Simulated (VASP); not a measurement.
# HfC (Fm-3m) in VASP: further runs

HfC is run at these levels: PBEsol; tasks: single point, relaxation of cell and atoms.

Program: VASP 6.6.1. These are calculated values, not measurements. Logs are shortened: lines on timing, memory, paths and dates and some standing lists are left out, and cuts for length are marked.

### 1 The cell of the first run

Symmetry: Fm-3m, No. 225, cubic system. Conventional cell: a = 4.607 Å, b = 4.607 Å, c = 4.607 Å, α = 90.00°, β = 90.00°, γ = 90.00°. Hf (site symmetry m-3m) has 6 C at 2.30 Å within 3.0 Å. Within 3.0 Å of C (site symmetry m-3m) lie 6 Hf at 2.30 Å.

### 2 Single point, PBEsol

INCAR

```
SYSTEM = HfC
PREC = Accurate
ENCUT = 600
EDIFF = 1E-6
ISMEAR = 0
SIGMA = 0.1
LREAL = .False.
LASPH = .True.
NELM = 120
ALGO = Normal
ISIF = 2
LWAVE = .False.
LCHARG = .False.
GGA = PS
NBANDS = 14
GGA_COMPAT = .False.
```

KPOINTS

```
Automatic mesh
0
Gamma
  20 20 20
  0 0 0
```

POSCAR

```
HfC
1.0
    0.0000000000      2.3035329283      2.3035329283
    2.3035329283      0.0000000000      2.3035329283
    2.3035329283      2.3035329283      0.0000000000
Hf C
1 1
Direct
    0.0000000000      0.0000000000      0.0000000000
    0.5000000000      0.5000000000      0.5000000000
```

Potentials or basis: VASP PAW PBE potentials, release 64 (Hf_pv, C).

The run is started by

```bash
cat potpaw_PBE.64/Hf_pv/POTCAR potpaw_PBE.64/C/POTCAR > POTCAR
mpirun -np 1 vasp_std > vasp.out
```

OUTCAR:

```text
SYSTEM = HfC
   PREC = Accurate
   ENCUT = 600
   EDIFF = 1E-6
   ISMEAR = 0
   LREAL = .False.
   LASPH = .True.
   NELM = 120
   ISIF = 2
   GGA = PS

 ion  position               nearest neighbor table
   1  0.000  0.000  0.000-   2 2.30   2 2.30   2 2.30   2 2.30   2 2.30   2 2.30
   2  0.500  0.500  0.500-   1 2.30   1 2.30   1 2.30   1 2.30   1 2.30   1 2.30

  LATTYP: Found a face centered cubic cell.
 ALAT       =     4.6070658566

  Lattice vectors:

 A1 = (   0.0000000000,   2.3035329283,   2.3035329283)
 A2 = (   2.3035329283,   0.0000000000,   2.3035329283)
 A3 = (   2.3035329283,   2.3035329283,   0.0000000000)

Analysis of symmetry for initial positions (statically):
=====================================================================
 Subroutine PRICEL returns:
 Original cell was already a primitive cell.

 Routine SETGRP: Setting up the symmetry group for a
 face centered cubic supercell.

 Subroutine GETGRP returns: Found 48 space group operations
 (whereof 48 operations were pure point group operations)
 out of a pool of 48 trial point group operations.

The static configuration has the point symmetry O_h .

Analysis of symmetry for dynamics (positions and initial velocities):
=====================================================================
 Subroutine PRICEL returns:
 Original cell was already a primitive cell.

 Routine SETGRP: Setting up the symmetry group for a
 face centered cubic supercell.

 Subroutine GETGRP returns: Found 48 space group operations
 (whereof 48 operations were pure point group operations)
 out of a pool of 48 trial point group operations.

The dynamic configuration has the point symmetry O_h .

 Subroutine INISYM returns: Found 48 space group operations
 (whereof 48 operations are pure point group operations),
 and found     1 'primitive' translations

----------------------------------------------------------------------------------------

                                     Primitive cell

  volume of cell :      24.4463

  direct lattice vectors                    reciprocal lattice vectors
     0.000000000  2.303532928  2.303532928    -0.217057891  0.217057891  0.217057891
     2.303532928  0.000000000  2.303532928     0.217057891 -0.217057891  0.217057891
     2.303532928  2.303532928  0.000000000     0.217057891  0.217057891 -0.217057891

  length of vectors
     3.257687509  3.257687509  3.257687509     0.375955296  0.375955296  0.375955296

  position of ions in fractional coordinates (direct lattice)
     0.000000000  0.000000000  0.000000000
     0.500000000  0.500000000  0.500000000

  ion indices of the primitive-cell ions
   primitive index   ion index
                 1           1
                 2           2

----------------------------------------------------------------------------------------

 KPOINTS: Automatic mesh

Automatic generation of k-mesh.
 Grid dimensions read from file:
 generate k-points for:   20   20   20

 Generating k-lattice:

  Cartesian coordinates                     Fractional coordinates (reciprocal lattice)
    -0.010852895  0.010852895  0.010852895     0.050000000  0.000000000  0.000000000
     0.010852895 -0.010852895  0.010852895     0.000000000  0.050000000  0.000000000
     0.010852895  0.010852895 -0.010852895     0.000000000  0.000000000  0.050000000

  Length of vectors
     0.018797765  0.018797765  0.018797765

  Shift w.r.t. Gamma in fractional coordinates (k-lattice)
     0.000000000  0.000000000  0.000000000

 Subroutine IBZKPT returns following result:
 ===========================================

 Found    256 irreducible k-points:

 Following reciprocal coordinates:
            Coordinates               Weight
  0.000000  0.000000  0.000000      1.000000
  0.050000  0.000000  0.000000      8.000000
  0.100000  0.000000  0.000000      8.000000
  0.150000  0.000000  0.000000      8.000000
  0.200000  0.000000  0.000000      8.000000
  0.250000  0.000000  0.000000      8.000000
[... 16 lines left out ...]
 -0.400000  0.050000  0.000000     24.000000
 -0.350000  0.050000  0.000000     24.000000
 [... further k-points ...]
   k-points           NKPTS =    256   k-points in BZ     NKDIM =    256   number of bands    NBANDS=     14
   number of dos      NEDOS =    301   number of ions     NIONS =      2
   total plane-waves  NPLWV =  21952
   dimension x,y,z NGX =    28 NGY =   28 NGZ =   28
   dimension x,y,z NGXF=    56 NGYF=   56 NGZF=   56
   ions per type =               1   1
   NGX,Y,Z   is equivalent  to a cutoff of  14.29, 14.29, 14.29 a.u.
   NGXF,Y,Z  is equivalent  to a cutoff of  28.58, 28.58, 28.58 a.u.
 SYSTEM =  HfC
   PREC   = accura    normal or accurate (medium, high low for compatibility)
   ISTART =      0    job   : 0-new  1-cont  2-samecut
   ICHARG =      2    charge: 1-file 2-atom 10-const
   ISPIN  =      1    spin polarized calculation?
   LNONCOLLINEAR =      F non collinear calculations
   LSORBIT =      F    spin-orbit coupling
   LASPH  =      T    aspherical Exc in radial PAW
   ENCUT  =  600.0 eV  44.10 Ry    6.64 a.u.   6.51  6.51  6.51*2*pi/ulx,y,z
   NELM   =    120;   NELMIN=  2; NELMDL= -5     # of ELM steps
   EDIFF  = 0.1E-05   stopping-criterion for ELM
   LREAL  =      F    real-space projection
   EDIFFG = 0.1E-04   stopping-criterion for IOM
   NSW    =      0    number of steps for IOM
   IBRION =     -1    ionic relax: 0-MD 1-quasi-New 2-CG
   NFREE  =      0    steps in history (QN), initial steepest desc. (CG)
   ISIF   =      2    stress and relaxation
   ISYM   =      2    0-nonsym 1-usesym 2-fastsym
   POTIM  = 0.5000    time-step for ionic-motion
   TEBEG  =    0.0;   TEEND  =   0.0 temperature during run
   PSTRESS=    0.0 pullay stress
   NELECT =      14.0000    total number of electrons
   NUPDOWN=      -1.0000    fix difference up-down
   EMIN   =  10.00;   EMAX   =-10.00  energy-range for DOS
   EFERMI =   0.00;   METHOD = LEGACY
   ISMEAR =     0;   SIGMA  =   0.10  broadening in eV -4-tet -1-fermi 0-gaus
   EFERMI_NEDOS =   21; number of points for ismear=-14 and -15
   IALGO  =     38    algorithm
   IMIX   =      4    mixing-type and parameters
     AMIX     =   0.40;   BMIX     =  1.00
     AMIX_MAG =   1.60;   BMIX_MAG =  1.00
  volume/ion in A,a.u.               =      12.22        82.49
  Fermi-wavevector in a.u.,A,eV,Ry     =   1.359502  2.569086 25.146898  1.848245
  Thomas-Fermi vector in A             =   2.486244
   LORBIT       =      0    0 simple, 1 ext, 2 COOP (PROOUT), +10 PAW based schemes
   GGA     = PS    functional components
   LHFCALC =     F    Hartree Fock is set to
   AEXX    =    0.0000 exact exchange contribution
   IVDW    =     0    specifies the selected vdW correction
   LEPSILON=     F    determine dielectric tensor
   LRPA    =     F    only Hartree local field effects (RPA)
 non-spin polarized calculation
 Gauss-broadening in eV      SIGMA  =   0.10
  energy-cutoff  :      600.00
  volume of cell :       24.45
 maximum number of plane-waves:       869
 NGX is ok and might be reduce to    28

 number of electron      13.9999999 magnetization

 Free energy of the ion-electron system (eV)
  ---------------------------------------------------
  ext. energy  EPLUGINS =         0.00000000
  ---------------------------------------------------
  free energy    TOTEN  =       -22.19782228 eV

  energy without entropy =      -22.19677255  energy(sigma->0) =      -22.19729742

 E-fermi :   6.0160     XC(G=0): -12.5580

 val. band max:        5.9799336201   @ k =  -0.0500   0.0500   0.0000
 cond. band min:       6.0166260925   @ k =   0.5000   0.4500   0.0000
 fundamental gap:      0.0366924724
 Fermi energy:         6.0159690795

 k-point     1 :       0.0000    0.0000    0.0000
  band No.  band energies     occupation
      1     -23.3446      2.00000
      2     -23.3446      2.00000
      3     -23.3446      2.00000
      4      -6.4092      2.00000
      5       7.0630      0.00000
      6       7.0630      0.00000
      7       7.0630      0.00000
      8       7.3726      0.00000
      9       7.3726      0.00000
     10       7.3726      0.00000
     11       9.4707      0.00000
     12       9.4707      0.00000
     13      13.1841      0.00000
     14      17.0475      0.00000

 k-point     2 :       0.0500    0.0000    0.0000
  band No.  band energies     occupation
      1     -23.3646      2.00000
      2     -23.3464      2.00000
      3     -23.3464      2.00000
      4      -6.3425      2.00000
      5       6.4705      0.00000
      6       6.6717      0.00000
      7       6.6717      0.00000
      8       7.5523      0.00000
      9       7.5523      0.00000
     10       7.8033      0.00000
     11       9.8183      0.00000
     12       9.8183      0.00000
     13      13.3290      0.00000
     14      17.2347      0.00000

 k-point     3 :       0.1000    0.0000    0.0000
  band No.  band energies     occupation
      1     -23.4225      2.00000
      2     -23.3519      2.00000
      3     -23.3519      2.00000
      4      -6.1459      2.00000
      5       5.6362      2.00000
      6       6.0263      0.88367
      7       6.0263      0.88366
      8       7.8018      0.00000
      9       7.8018      0.00000
     10       8.1985      0.00000
     11      10.6178      0.00000
     12      10.6178      0.00000
     13      13.7254      0.00000
     14      17.7710      0.00000

 k-point     4 :       0.1500    0.0000    0.0000
  band No.  band energies     occupation
      1     -23.5111      2.00000
      2     -23.3604      2.00000
      3     -23.3604      2.00000
      4      -5.8302      2.00000
      5       4.7390      2.00000
      6       5.3626      2.00000
      7       5.3626      2.00000
      8       8.1354      0.00000
      9       8.1354      0.00000
     10       8.4914      0.00000
     11      11.6069      0.00000
     12      11.6069      0.00000
     13      14.2774      0.00000
     14      18.5759      0.00000

 k-point     5 :       0.2000    0.0000    0.0000
  band No.  band energies     occupation
      1     -23.6206      2.00000
      2     -23.3711      2.00000
      3     -23.3711      2.00000
      4      -5.4116      2.00000
      5       3.8284      2.00000
      6       4.7478      2.00000
      7       4.7478      2.00000
      8       8.5695      0.00000
      9       8.5695      0.00000
     10       8.7558      0.00000
     11      12.6794      0.00000
[... 276 lines left out ...]
 k-point    22 :      -0.4500    0.0500    0.0000
  band No.  band energies     occupation
      1     -24.0901      2.00000
      2     -23.4356      2.00000
      3     -23.4208      2.00000
      4      -2.5832      2.00000
      5      -0.1028      2.00000
      6       2.9697      2.00000
      7       3.0057      2.00000
      8      11.1362      0.00000
      9      11.2887      0.00000
     10      11.7706      0.00000
     11      13.3112      0.00000
     12      17.2779      0.00000
     13      17.7998      0.00000
     14      19.7485      0.00000

 k-point    23 :      -0.4000    0.0500    0.0000
  band No.  band energies     occupation
      1     -24.0511      2.00000
      2     -23.4348      2.00000
      3     -23.4130      2.00000
      4      -2.9967      2.00000
      5       0.3645      2.00000
      6       3.0535      2.00000
      7       3.1560      2.00000
      8      10.5797      0.00000
      9      10.8236      0.00000
     10      11.5245      0.00000
     11      14.0607      0.00000
     12      16.5011      0.00000
     13      17.4593      0.00000
     14      19.9130      0.00000

 k-point    24 :      -0.3500    0.0500    0.0000
  band No.  band energies     occupation
      1     -23.9820      2.00000
      2     -23.4300      2.00000
      3     -23.4025      2.00000
      4      -3.5477      2.00000
      5       1.0227      2.00000
      6       3.2397      2.00000
      7       3.4035      2.00000
      8       9.9722      0.00000
      9      10.2253      0.00000
     10      11.0750      0.00000
     11      14.7949      0.00000
     12      15.6557      0.00000
     13      16.7357      0.00000
     14      19.9075      0.00000

 [... further k-points ...]

------------------------ aborting loop because EDIFF is reached ----------------------------------------

  FORCE on cell =-STRESS in cart. coord.  units (eV):
  Direction    XX          YY          ZZ          XY          YZ          ZX
  --------------------------------------------------------------------------------------
  -------------------------------------------------------------------------------------
  Total       -0.0636499     -0.0636499     -0.0636499      0.0000000     -0.0000000     -0.0000000
  in kB       -4.1715272     -4.1715272     -4.1715272      0.0000000     -0.0000000     -0.0000000
  external PRESSURE =      -4.1715272 kB  Pullay stress =       0.0000000 kB

 VOLUME and BASIS-vectors are now :
 -----------------------------------------------------------------------------
  energy-cutoff  :      600.00
  volume of cell :       24.45
      direct lattice vectors                 reciprocal lattice vectors
     0.000000000  2.303532928  2.303532928    -0.217057891  0.217057891  0.217057891
     2.303532928  0.000000000  2.303532928     0.217057891 -0.217057891  0.217057891
     2.303532928  2.303532928  0.000000000     0.217057891  0.217057891 -0.217057891

 POSITION                                       TOTAL-FORCE (eV/Angst)
 -----------------------------------------------------------------------------------
      0.00000      0.00000      0.00000         0.000000     -0.000000      0.000000
      2.30353      2.30353      2.30353        -0.000000      0.000000     -0.000000
 -----------------------------------------------------------------------------------
    total drift:                                0.000000      0.000000      0.000000

  FREE ENERGIE OF THE ION-ELECTRON SYSTEM (eV)
  ---------------------------------------------------
  free  energy   TOTEN  =       -22.1978222812 eV

  energy  without entropy=      -22.1967725510  energy(sigma->0) =      -22.19729742
```

Wall time 1.9 min (1 thread of Intel Xeon (Emerald Rapids), shared host); peak memory 0.25 GiB.

Results:

```yaml
Free_energy: -22.1978 eV
Pressure: -0.4 GPa
Band_gap_on_the_k_mesh: zero (bands 7 and 8 overlap by 1.46 eV)
```

Caveat: the PAW data sets were made with another functional, which shifts forces and pressure a little; spin-orbit coupling is left out, which moves the levels of the heavy elements.

### 3 Relaxation of cell and atoms, PBEsol

This run uses another cell than the first one, of 12.49 Å³/atom.

INCAR

```
SYSTEM = HfC
ALGO = Normal
EDIFF = 1E-7
EDIFFG = -0.003
ENCUT = 600
GGA = PS
GGA_COMPAT = .False.
IBRION = 2
ISIF = 3
ISMEAR = 0
LASPH = .True.
LCHARG = .False.
LREAL = .False.
LWAVE = .False.
NELM = 120
NELMIN = 4
NSW = 80
PREC = Accurate
SIGMA = 0.1
```

KPOINTS

```
k-points
0
Gamma
  20 20 20
  0 0 0
```

POSCAR

```
HfC
1.0
    0.0000000000      2.3200000000      2.3200000000
    2.3200000000      0.0000000000      2.3200000000
    2.3200000000      2.3200000000      0.0000000000
Hf C
1 1
Direct
    0.0000000000      0.0000000000      0.0000000000
    0.5000000000      0.5000000000      0.5000000000
```

Potentials or basis: VASP PAW PBE potentials, release 64 (Hf_pv, C).

The run is started by

```bash
cat potpaw_PBE.64/Hf_pv/POTCAR potpaw_PBE.64/C/POTCAR > POTCAR
mpirun -np 1 vasp_std > vasp.out
```

It took 5.2 min on 1 thread of Intel Xeon (Emerald Rapids), shared host; peak memory 0.26 GiB.

Results (log left out):

| Item | Value |
| --- | --- |
| Free energy | -22.1983 eV |
| Relaxed volume | 12.20 Å³/atom |
| Relaxed cell | a = 3.256 Å, b = 3.256 Å, c = 3.256 Å, α = 60.00°, β = 60.00°, γ = 60.00° |
| Space group after relaxing (to 0.1 Å) | Fm-3m (No. 225) |
| Energy gained by relaxing | 5.1 meV/atom |
| Ionic steps | 6 |
| Pressure after relaxing | 0.0 GPa |
| Band gap on the k mesh | zero (bands 7 and 8 overlap by 1.47 eV) |

Step by step:
```tsv
step	energy change (eV)	largest force (eV/Å)	pressure (GPa)	volume (Å³)
1	0.0000	0.0000	-5.59	24.97
2	0.0230	0.0000	11.27	23.43
3	-0.0101	0.0000	-0.06	24.41
4	-0.0101	0.0000	0.06	24.40
5	-0.0101	0.0000	-0.09	24.41
6	-0.0101	0.0000	0.00	24.41
```

Final structure:
```yaml
crystal:
  lattice:
    - [0.00000, 2.30229, 2.30229]
    - [2.30229, 0.00000, 2.30229]
    - [2.30229, 2.30229, 0.00000]
  atoms:
    - { symbol: Hf, position: [0.00000, 0.00000, 0.00000] }
    - { symbol: C, position: [0.50000, 0.50000, 0.50000] }
```

Levels at points of the mesh, in eV from the Fermi level:
| k point | band 5 | band 6 | band 7 | band 8 | band 9 | band 10 |
| --- | --- | --- | --- | --- | --- | --- |
| (0.00, 0.00, 0.00) | 1.05 | 1.05 | 1.05 | 1.36 | 1.36 | 1.36 |
| (0.50, 0.00, 0.00) | -6.30 | -3.09 | -3.09 | 5.47 | 5.47 | 5.96 |
| (0.50, 0.50, 0.00) | -2.55 | -1.93 | -0.04 | -0.04 | 5.48 | 6.96 |

Caveat: the PAW data sets were made with another functional, which shifts forces and pressure a little; spin-orbit coupling is left out, which moves the levels of the heavy elements.

The gap in the log of VASP goes by the Fermi energy; the results here count the filled bands.